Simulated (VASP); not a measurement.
# MoSeO in VASP: notebook

Aim: see how the results for MoSeO move with the level of theory and the settings. Levels: HSE06, PBE. Tasks: single point.

Program: VASP 6.6.1. These are calculated values, not measurements. Logs are shortened: lines on timing, memory, paths and dates and some standing lists are left out, and cuts for length are marked.

### 1 The cell of the first run

The cell holds a slab with vacuum, 3 atoms: a = 2.935 Å, b = 2.935 Å, c = 30.155 Å, α = 90.00°, β = 90.00°, γ = 120.00°.

### 2 Single point, HSE06 (strain -4.0%)

File POSCAR:

```
MoSeO
1.0
    2.9354095190      0.0000000000      0.0000000000
   -1.4677047595      2.5421392140      0.0000000000
    0.0000000000      0.0000000000     30.1549739584
Mo O Se
1 1 1
Direct
    0.3333333333      0.6666666667      0.3056674364
    0.6666666667      0.3333333333      0.3436741851
    0.6666666667      0.3333333333      0.2460330531
```

File INCAR.step1:

```
ALGO = Normal ; DIPOL = 0.5 0.5 0.298
EDIFF = 1E-5 ; ENCUT = 520
GGA = PE ; IDIPOL = 3
ISIF = 2 ; ISMEAR = 0
LASPH = T ; LCHARG = F
LDIPOL = T ; LREAL = F
LWAVE = T ; NBANDS = 20
NELM = 80 ; PREC = Accurate
SIGMA = 0.01
```

File INCAR.step2:

```
ALGO = Normal ; DIPOL = 0.5 0.5 0.298
EDIFF = 1E-6 ; ENCUT = 520
GGA = PE ; HFSCREEN = 0.2079
IDIPOL = 3 ; ISIF = 2
ISMEAR = 0 ; ISTART = 1
LASPH = T ; LCHARG = F
LDIPOL = T ; LHFCALC = T
LREAL = F ; LWAVE = F
NBANDS = 20 ; NELM = 80
PREC = Accurate ; PRECFOCK = Normal
SIGMA = 0.01
```

File KPOINTS:

```
k-points
0
Gamma
  6 6 1
```

Potentials or basis: VASP PAW PBE potentials, release 64 (Mo_sv, O, Se).

On the command line:

```
$ cat potpaw_PBE.64/Mo_sv/POTCAR potpaw_PBE.64/O/POTCAR potpaw_PBE.64/Se/POTCAR > POTCAR
$ cp INCAR.step1 INCAR
$ mpirun -np 1 vasp_std > vasp.out
$ cp INCAR.step2 INCAR
$ mpirun -np 1 vasp_std > vasp.out
```

OUTCAR:

```text
EDIFF = 1E-6
   ENCUT = 520
   GGA = PE
   HFSCREEN = 0.2079
   ISIF = 2
   ISMEAR = 0
   ISTART = 1
   LASPH = T
   LHFCALC = T
   LREAL = F
   NELM = 80
   PREC = Accurate
   PRECFOCK = Normal

 ion  position               nearest neighbor table
   1  0.333  0.667  0.306-   2 2.05   2 2.05   2 2.05   3 2.47   3 2.47   3 2.47
   2  0.667  0.333  0.344-   1 2.05   1 2.05   1 2.05
   3  0.667  0.333  0.246-   1 2.47   1 2.47   1 2.47

  LATTYP: Found a hexagonal cell.
 ALAT       =     2.9354095190
 C/A-ratio  =    10.2728337437

  Lattice vectors:

 A1 = (   2.9354095190,   0.0000000000,   0.0000000000)
 A2 = (  -1.4677047595,   2.5421392140,   0.0000000000)
 A3 = (   0.0000000000,   0.0000000000,  30.1549739584)

Analysis of symmetry for initial positions (statically):
=====================================================================
 Subroutine PRICEL returns:
 Original cell was already a primitive cell.

 Routine SETGRP: Setting up the symmetry group for a
 hexagonal supercell.

 Subroutine GETGRP returns: Found  6 space group operations
 (whereof  6 operations were pure point group operations)
 out of a pool of 24 trial point group operations.

The static configuration has the point symmetry C_3v.

Analysis of symmetry for dynamics (positions and initial velocities):
=====================================================================
 Subroutine PRICEL returns:
 Original cell was already a primitive cell.

 Routine SETGRP: Setting up the symmetry group for a
 hexagonal supercell.

 Subroutine GETGRP returns: Found  6 space group operations
 (whereof  6 operations were pure point group operations)
 out of a pool of 24 trial point group operations.

The dynamic configuration has the point symmetry C_3v.

 Subroutine INISYM returns: Found  6 space group operations
 (whereof  6 operations are pure point group operations),
 and found     1 'primitive' translations

----------------------------------------------------------------------------------------

                                     Primitive cell

  volume of cell :     225.0230

  direct lattice vectors                    reciprocal lattice vectors
     2.935409519  0.000000000  0.000000000     0.340667969  0.196684744  0.000000000
    -1.467704759  2.542139214  0.000000000     0.000000000  0.393369488  0.000000000
     0.000000000  0.000000000 30.154973958     0.000000000  0.000000000  0.033162025

  length of vectors
     2.935409519  2.935409519 30.154973958     0.393369488  0.393369488  0.033162025

[... 79 lines left out ...]
   ISMEAR =     0;   SIGMA  =   0.01  broadening in eV -4-tet -1-fermi 0-gaus
   EFERMI_NEDOS =   21; number of points for ismear=-14 and -15
   IALGO  =     38    algorithm
   IMIX   =      1    mixing-type and parameters
     AMIX     =   0.40;   BMIX     =  1.00
     AMIX_MAG =   1.60;   BMIX_MAG =  1.00
  volume/ion in A,a.u.               =      75.01       506.18
  Fermi-wavevector in a.u.,A,eV,Ry     =   0.797365  1.506801  8.650452  0.635790
  Thomas-Fermi vector in A             =   1.904068
   LORBIT       =      0    0 simple, 1 ext, 2 COOP (PROOUT), +10 PAW based schemes
   GGA     = PE    functional components
   LHFCALC =     T    Hartree Fock is set to
   PRECFOCK=normal    Normal, Fast or Accurate (Low or Medium for compatibility)
   ENCUT4O =  -1.0   cutoff for four orbital integrals eV
   NKREDX  =     1    reduce k-point grid by
   NKREDY  =     1    reduce k-point grid by
   NKREDZ  =     1    reduce k-point grid by
   AEXX    =    0.2500 exact exchange contribution
   HFSCREEN=    0.2079 screening length (either q_TF or 0.3 A-1)
   HFSCREENC=   0.2079 screening length for correlation (either q_TF or 0.3 A-1)
   ENCUTFOCK=  -1.0 apply spherical cutoff to Coloumb kernel
   IVDW    =     0    specifies the selected vdW correction
   LEPSILON=     F    determine dielectric tensor
   LRPA    =     F    only Hartree local field effects (RPA)
 non-spin polarized calculation
 Gauss-broadening in eV      SIGMA  =   0.01
  energy-cutoff  :      520.00
  volume of cell :      225.02
 maximum number of plane-waves:      6173
 NGX is ok and might be reduce to    24
  NGX = 18; NGY = 18; NGZ =180

 number of electron      25.9999997 magnetization

 dipolmoment           0.000000      0.000000      0.110970 electrons x Angstroem

 Free energy of the ion-electron system (eV)
  ---------------------------------------------------
  ext. energy  EPLUGINS =         0.00000000
  ---------------------------------------------------
  free energy    TOTEN  =       -27.56770301 eV

  energy without entropy =      -27.56770301  energy(sigma->0) =      -27.56770301

 E-fermi :  -3.3004     XC(G=0):  -2.1542

 val. band max:       -3.5425107794   @ k =   0.0000   0.0000   0.0000
 cond. band min:      -1.5834977607   @ k =   0.1667   0.1667   0.0000
 fundamental gap:      1.9590130187
 Fermi energy:        -3.3004155437

 k-point     1 :       0.0000    0.0000    0.0000
  band No.  band energies     occupation
      1     -69.0910      2.00000
      2     -41.9535      2.00000
      3     -41.3104      2.00000
      4     -41.3104      2.00000
      5     -24.4855      2.00000
      6     -20.8036      2.00000
[... 150 lines left out ...]
     19       6.5819      0.00000
     20       8.0450      0.00000

------------------------ aborting loop because EDIFF is reached ----------------------------------------

 vacuum level on the upper side and lower side of the slab       (xc-potential included)         1.320        -1.323

  FORCE on cell =-STRESS in cart. coord.  units (eV):
  Direction    XX          YY          ZZ          XY          YZ          ZX
  --------------------------------------------------------------------------------------
  -------------------------------------------------------------------------------------
  Total        3.6281170      3.6281170     -1.1507932      0.0000000      0.0000000      0.0000000
  in kB       25.8324071     25.8324071     -8.1937152      0.0000000      0.0000000      0.0000000
  external PRESSURE =      14.4903663 kB  Pullay stress =       0.0000000 kB

 VOLUME and BASIS-vectors are now :
 -----------------------------------------------------------------------------
  energy-cutoff  :      520.00
  volume of cell :      225.02
      direct lattice vectors                 reciprocal lattice vectors
     2.935409519  0.000000000  0.000000000     0.340667969  0.196684744  0.000000000
    -1.467704759  2.542139214  0.000000000     0.000000000  0.393369488  0.000000000
     0.000000000  0.000000000 30.154973958     0.000000000  0.000000000  0.033162025

 POSITION                                       TOTAL-FORCE (eV/Angst)
 -----------------------------------------------------------------------------------
     -0.00000      1.69476      9.21739        -0.000000      0.000000     -0.029824
      1.46770      0.84738     10.36349        -0.000000     -0.000000     -0.349693
      1.46770      0.84738      7.41912         0.000000     -0.000000      0.379517
 -----------------------------------------------------------------------------------
    total drift:                               -0.000000      0.000000      0.001801

  FREE ENERGIE OF THE ION-ELECTRON SYSTEM (eV)
  ---------------------------------------------------
  free  energy   TOTEN  =       -27.5677030130 eV

  energy  without entropy=      -27.5677030130  energy(sigma->0) =      -27.56770301

 vacuum level on the upper side and lower side of the slab         3.854         1.161
```

OUTCAR.step1:

```text
EDIFF = 1E-5
   ENCUT = 520
   GGA = PE
   ISIF = 2
   ISMEAR = 0
   LASPH = T
   LREAL = F
[... 371 lines left out ...]
      1.46770      0.84738     10.36349         0.000000      0.000000      0.343887
      1.46770      0.84738      7.41912        -0.000000     -0.000000     -0.415129
 -----------------------------------------------------------------------------------
    total drift:                               -0.000000     -0.000000     -0.000351

  FREE ENERGIE OF THE ION-ELECTRON SYSTEM (eV)
  ---------------------------------------------------
  free  energy   TOTEN  =       -22.5505941460 eV

  energy  without entropy=      -22.5505941460  energy(sigma->0) =      -22.55059415

 vacuum level on the upper side and lower side of the slab         3.387         0.691
```

Wall time 32 min (1 thread of Intel Xeon Platinum 8124M at 3.00GHz (Skylake/Cascade Lake), shared host); peak memory 0.52 GiB.

What came out:

| Item | Value |
| --- | --- |
| Free energy | -27.5677 eV |
| Largest force | 0.380 eV/Å |
| Band gap on the k mesh | 1.96 eV (least direct gap 2.90 eV) |

Forces on the atoms (eV/Å):
```
Mo   0.000  0.000 -0.030
O    0.000  0.000 -0.350
Se   0.000  0.000  0.380
```

Caveat: the cell differs from its parent crystal (strain -4.0%); the PAW data sets were made with another functional, which shifts forces and pressure a little.

### 3 Single point, PBE (strain -4.0%)

File INCAR:

```
SYSTEM = MoSeO
ALGO = Normal
DIPOL = 0.5 0.5 0.298
EDIFF = 1E-6
ENCUT = 520
GGA = PE
IDIPOL = 3
ISIF = 2
ISMEAR = -1
LASPH = .True.
LCHARG = .False.
LDIPOL = .True.
LREAL = .False.
LWAVE = .False.
NBANDS = 20
NELM = 60
PREC = Accurate
SIGMA = 0.02
```

File KPOINTS:

```
k-points
0
Gamma
  12 12 1
  0 0 0
```

POSCAR is that of step 2.

Potentials or basis: VASP PAW PBE potentials, release 64 (Mo_sv, O, Se).

On the command line:

```
$ cat potpaw_PBE.64/Mo_sv/POTCAR potpaw_PBE.64/O/POTCAR potpaw_PBE.64/Se/POTCAR > POTCAR
$ mpirun -np 1 vasp_std > vasp.out
```

It took 58 s on 1 thread of Intel Xeon 6975P-C (Granite Rapids), shared host; peak memory 0.41 GiB.

The run converged. Its results:

* Free energy: -22.5508 eV
* Largest force: 0.415 eV/Å
* Band gap on the k mesh: 1.33 eV (least direct gap 2.14 eV)

Forces in eV/Å, atoms in the order of the input:
```
Mo   0.000  0.000  0.060
O    0.000  0.000  0.355
Se   0.000  0.000 -0.415
```

Levels at points of the mesh, in eV from the valence-band top:
```tsv
k point	band 10	band 11	band 12	band 13	band 14	band 15	band 16	band 17
(0.00, 0.00, 0.00)	-4.00	-1.15	-1.15	0.00	2.53	2.53	3.60	3.77
(0.50, 0.00, 0.00)	-4.67	-2.97	-1.16	-0.94	1.79	2.70	3.55	4.37
```

Caveat: the cell differs from its parent crystal (strain -4.0%).

### 4 Single point, PBE (strain -1.5%)

File INCAR:

```
PREC = Accurate
ENCUT = 520
EDIFF = 1E-6
ISMEAR = -1
SIGMA = 0.02
LREAL = F
LASPH = T
NELM = 100
ALGO = Normal
ISIF = 2
LWAVE = F
LCHARG = F
LDIPOL = T
IDIPOL = 3
DIPOL = 0.5 0.5 0.298
GGA = PE
NBANDS = 20
```

File KPOINTS:

```
Automatic mesh
0
Gamma
  12 12 1
```

File POSCAR:

```
MoSeO
1.0
    3.0118524752      0.0000000000      0.0000000000
   -1.5059262376      2.6083407560      0.0000000000
    0.0000000000      0.0000000000     30.1549739584
Mo O Se
1 1 1
Direct
    0.3333333333      0.6666666667      0.3056667527
    0.6666666667      0.3333333333      0.3427409683
    0.6666666667      0.3333333333      0.2469669537
```

On the command line:

```
$ cat potpaw_PBE.64/Mo_sv/POTCAR potpaw_PBE.64/O/POTCAR potpaw_PBE.64/Se/POTCAR > POTCAR
$ mpirun -np 1 vasp_std > vasp.out
```

It took 58 s on 1 thread of Intel Xeon 6975P-C (Granite Rapids), shared host; peak memory 0.4 GiB.

Results (log left out):

* Free energy: -22.7326 eV
* Largest force: 0.404 eV/Å
* Band gap on the k mesh: 1.02 eV (least direct gap 2.12 eV)

Forces in eV/Å, atoms in the order of the input:
```
Mo   0.000  0.000  0.088
O    0.000  0.000  0.316
Se   0.000  0.000 -0.404
```

Levels at points of the mesh, in eV from the valence-band top:
```
           k point  band 11  band 12  band 13  band 14  band 15  band 16
(0.00, 0.00, 0.00)    -1.58    -1.58     0.00     2.19     2.19     3.21
(0.50, 0.00, 0.00)    -2.99    -1.64    -1.09     1.53     2.13     3.07
```

Caveat: the cell differs from its parent crystal (strain -1.5%).

### 5 The runs side by side

| level | cell | k mesh | smearing | grid for exact exchange (PRECFOCK) | share of exact exchange | screening parameter | gap on the mesh (eV) | largest force (eV/Å) |
| --- | --- | --- | --- | --- | --- | --- | --- | --- |
| HSE06 | a = 2.935, b = 2.935, c = 30.155 Å, angles 90.0, 90.0, 120.0°, 3 atoms, strain -4.0% | 6 × 6 × 1 | gaussian 0.01 eV | Normal | 0.25 | 0.2079 1/Å | 1.96 | 0.38 |
| PBE | a = 2.935, b = 2.935, c = 30.155 Å, angles 90.0, 90.0, 120.0°, 3 atoms, strain -4.0% | 12 × 12 × 1 | fermi-dirac 0.02 eV | - | - | - | 1.33 | 0.42 |
| PBE | a = 3.012, b = 3.012, c = 30.155 Å, angles 90.0, 90.0, 120.0°, 3 atoms, strain -1.5% | 12 × 12 × 1 | fermi-dirac 0.02 eV | - | - | - | 1.02 | 0.40 |

Alike in all rows: task single point; potentials or basis VASP PAW PBE potentials, release 64 (Mo_sv, O, Se); no spin polarisation; cutoff (eV) 520.

Caveats: the PAW data sets were made with another functional, which shifts forces and pressure a little (at least some runs).

Total energies depend on the potentials used, so only differences within one code and one set of settings carry meaning.
